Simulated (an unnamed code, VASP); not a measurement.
Sr3Te: VASP beside the unnamed code

```
Sr Te
1.0
     5.43424    0.00000    0.00000
     0.00000    5.43424    0.00000
     0.00000    0.00000    5.43424
Sr Te
3 1
Direct
  0.00000 0.50000 0.50000
  0.50000 0.00000 0.50000
  0.50000 0.50000 0.00000
  0.00000 0.00000 0.00000
```

Alike in both runs: task relaxation of cell and atoms; functional PBE; k mesh 8 × 8 × 8; occupations gaussian, width 0.1 eV; no spin polarisation.

|  | VASP | unnamed code |
| --- | --- | --- |
| version | VASP 6.6.1 | unnamed code |
| potentials or method | VASP PAW PBE potentials, release 64 (Sr_sv, Te) | scalar-relativistic, plane waves, PAW |
| plane-wave cutoff (eV) | 600 | 420 |
| valence electrons in the cell | 36 | 46 |

The unnamed code gave:

- gap on the k mesh at the Fermi level, each at its own relaxed structure (eV): none
- relaxed volume (Å³/atom): 41.37
- relaxed length of the cell vector where the two differ most in proportion (Å): 5.490

Question: Estimate VASP's values.

Answer: gap on the k mesh at the Fermi level, each at its own relaxed structure (eV): none; relaxed volume (Å³/atom): 41.51; relaxed length of the cell vector where the two differ most in proportion (Å): 5.496.

A gap of «none» marks a metal or a gap that the smearing closes. VASP's potentials hold 36 valence electrons a cell and the unnamed code's 46, so a difference there can come from the potentials and not from the codes.

Spin-orbit coupling is off throughout.

Run times:

- unnamed code: 46 s of wall time on 1 thread of an Arm Neoverse V2, started by `dft run input.yaml --threads 1 --pin off --max-ram 2560MiB --backend cpu --events-out ev --progress --plain --runs-dir out`.

Each time is that of a single run on a host shared with other jobs, which can slow it. The unnamed code's time covers its whole relaxation, of 4 steps. The unnamed code was a development build. These times show the scale of the cost.
